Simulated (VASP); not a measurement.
The system is LaBeAsO.

```xyz
8
Lattice="3.9388 0.0000 0.0000 0.0000 3.9388 0.0000 0.0000 0.0000 8.7587" Properties=species:S:1:pos:R:3 pbc="T T T"
La    0.9847    0.9847    1.1956
La    2.9541    2.9541    7.5631
Be    2.9541    0.9847    4.3793
Be    0.9847    2.9541    4.3793
As    0.9847    0.9847    5.8026
As    2.9541    2.9541    2.9561
O     2.9541    0.9847    0.0000
O     0.9847    2.9541    0.0000
```

| Quantity | Value |
| --- | --- |
| Program | VASP 6.6.1 |
| Task | relaxation of cell and atoms |
| Functional | r2SCAN |
| Potentials or basis | VASP PAW PBE potentials, release 64 (La, Be, As, O) |
| Cutoff | 600 eV |
| k mesh | 5 × 5 × 2 |
| Occupations | gaussian, width 0.1 eV |
| Spin | no spin polarisation |

At the start: pressure 4.0 GPa; volume 16.99 Å³/atom.

Question: How do energy, volume and symmetry change on relaxing?

Answer: Over 9 steps the energy falls by 38.9 meV/atom and the volume is 17.46 Å³/atom (+2.8 %); space group P4/nmm (No. 129, to 0.1 Å) before and after.

The path:
```tsv
step	energy change (eV)	largest force (eV/Å)	pressure (GPa)	volume (Å³)
1	0.0000	1.4094	3.96	135.89
2	-0.1407	0.9130	-4.51	144.31
3	-0.1826	1.0254	-2.02	141.47
4	-0.2877	0.4315	-0.60	139.58
5	-0.3058	0.0853	0.39	138.44
6	-0.3095	0.0883	0.00	139.21
7	-0.3103	0.0912	-0.31	139.86
8	-0.3107	0.1062	0.28	139.53
9	-0.3112	0.0489	0.01	139.68
```

Final structure:
```
La Be As O
1.0
     3.96563    0.00000    0.00000
     0.00000    3.96563    0.00000
     0.00000    0.00000    8.88171
La Be As O
2 2 2 2
Direct
  0.25000 0.25000 0.14263
  0.75000 0.75000 0.85737
  0.75000 0.25000 0.50000
  0.25000 0.75000 0.50000
  0.25000 0.25000 0.64469
  0.75000 0.75000 0.35531
  0.75000 0.25000 0.00000
  0.25000 0.75000 0.00000
```

Caveat: the PAW data sets were made with another functional, which shifts forces and pressure a little; the relaxation stopped at a loose force limit of 0.05 eV/Å, so its end isn't a converged minimum.

Time and hardware: the r2SCAN cell relaxation behind this (8 atoms in its input) took 55 min (wall time) on one MPI rank of virtual AMD Turin. Command: `mpirun -np 1 vasp_std > vasp.out`. The host was shared, so the time is rough.
